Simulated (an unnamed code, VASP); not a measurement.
# Two plane-wave programs on MgGe2

```xyz
3
Lattice="1.9911 1.1496 4.7082 -1.9911 1.1496 4.7082 0.0000 -2.2992 4.7082" Properties=species:S:1:pos:R:3 pbc="T T T"
Mg    0.0000    0.0000    0.0000
Ge    0.0000    0.0000   11.1839
Ge    0.0000    0.0000    2.9408
```

Alike in both runs: task relaxation of cell and atoms; functional PBE; k mesh 12 × 12 × 12; occupations gaussian, width 0.1 eV; no spin polarisation.

|  | VASP | unnamed code |
| --- | --- | --- |
| version | VASP 6.6.1 | unnamed code |
| potentials or method | VASP PAW PBE potentials, release 64 (Mg, Ge_d), cutoff 600 eV | scalar-relativistic, plane waves, PAW |
| valence electrons in the cell | 30 | 38 |

|  | VASP | unnamed code | unnamed code less VASP |
| --- | --- | --- | --- |
| gap on the k mesh at the Fermi level, each at its own relaxed structure (eV) | none | none | - |
| relaxed volume (Å³/atom) | 21.46 | 21.50 | +0.042 |
| relaxed cell length with the largest relative difference (Å) | 5.231 | 5.236 | +0.0053 |

A gap of «none» marks a metal or a gap that the smearing closes. VASP's potentials hold 30 valence electrons a cell and the unnamed code's 38, so a difference there can come from the potentials and not from the codes.
